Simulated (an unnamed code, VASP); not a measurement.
**In2As2F in VASP and in the unnamed code**

INCAR

```
PREC     = Accurate       # precision mode
ENCUT    = 520            # plane-wave cutoff, eV
EDIFF    = 1E-6           # SCF threshold, eV
ISMEAR   = 0              # smearing method
SIGMA    = 0.1            # smearing width, eV
LREAL    = F              # projectors in reciprocal space
LASPH    = T              # aspherical terms in the spheres
NELM     = 100            # most SCF steps
ALGO     = Normal         # electronic algorithm
ISIF     = 2              # what is computed and relaxed
LWAVE    = F              # write WAVECAR
LCHARG   = F              # write CHGCAR
LDIPOL   = T            
IDIPOL   = 3            
DIPOL    = 0.5 0.5 0.331
GGA      = PE             # functional
IVDW     = 12             # dispersion correction
NBANDS   = 30             # bands
```

File KPOINTS:

```
regular mesh
0
Gamma
  6 6 1
```

The input POSCAR:

```
In2As2F
1.0
    4.3220706728      0.0000000000      0.0000000000
   -2.1610353364      3.7430229996      0.0000000000
    0.0000000000      0.0000000000     21.7386927254
As In F
2 2 1
Direct
    0.0000000000      0.0000000000      0.1840037048
    0.3333333333      0.6666666667      0.3557112061
    0.3333333333      0.6666666667      0.2245875152
    0.6666666667      0.3333333333      0.3881876814
    0.6666666667      0.5555555556      0.5031899969
```

Input for the unnamed code:

```yaml
crystal:
  lattice:
    - [4.3220706728, 0.0, 0.0]
    - [-2.1610353364, 3.7430229996, 0.0]
    - [0.0, 0.0, 21.7386927254]
  atoms:
    - { symbol: As, position: [0.0, 0.0, 0.1840037048] }
    - { symbol: In, position: [0.3333333333, 0.6666666667, 0.2245875152] }
    - { symbol: As, position: [0.3333333333, 0.6666666667, 0.3557112061] }
    - { symbol: In, position: [0.6666666667, 0.3333333333, 0.3881876814] }
    - { symbol: F, position: [0.6666666667, 0.5555555556, 0.5031899969] }
basis:
  ecutwfc: 420
kpoints:
  mp_grid: { grid: [6, 6, 1] }
hamiltonian:
  xc: pbe
  pseudopotentials: { kind: paw, paw: { folder: soft_1 } }
  dispersion: d3bj
scf:
  occupations: { method: gaussian, width: 0.1 }
output:
  forces: true
  eigenvalues: true
efield:
  axis: 3
  dipole_correction: true
  ramp_width: 0.04
```

Alike in both runs: task single point; functional PBE; dispersion D3(BJ); k mesh 6 × 6 × 1; occupations gaussian, width 0.1 eV; no spin polarisation.

```csv
,VASP,unnamed code
version,VASP 6.6.1,unnamed code
potentials or method,"VASP PAW PBE potentials, release 64 (As, In_d, F)","scalar-relativistic, plane waves, PAW"
plane-wave cutoff (eV),520,420
valence electrons in the cell,43,63
```

The unnamed code gave:

| Quantity | Value |
| --- | --- |
| gap on the k mesh at the Fermi level (eV) | none |
| rms of the force components (eV/Å) | 0.868 |

Question: Which values does VASP return?

Answer: gap on the k mesh at the Fermi level (eV): none; rms of the force components (eV/Å): 0.865.

A gap of «none» marks a metal or a gap that the smearing closes. VASP's potentials hold 43 valence electrons a cell and the unnamed code's 63, so a difference there can come from the potentials and not from the codes.

Cost of the runs:

- unnamed code: 32 s of wall time on 1 thread of an Arm Neoverse V2, started by `dft run input.yaml --threads 1 --pin off --max-ram 3072MiB --backend cpu --events-out ev --progress --plain --runs-dir out`.

Each run was timed once on a shared host, so it is rough. A run may also have computed things that aren't shown. The unnamed code was a development build.
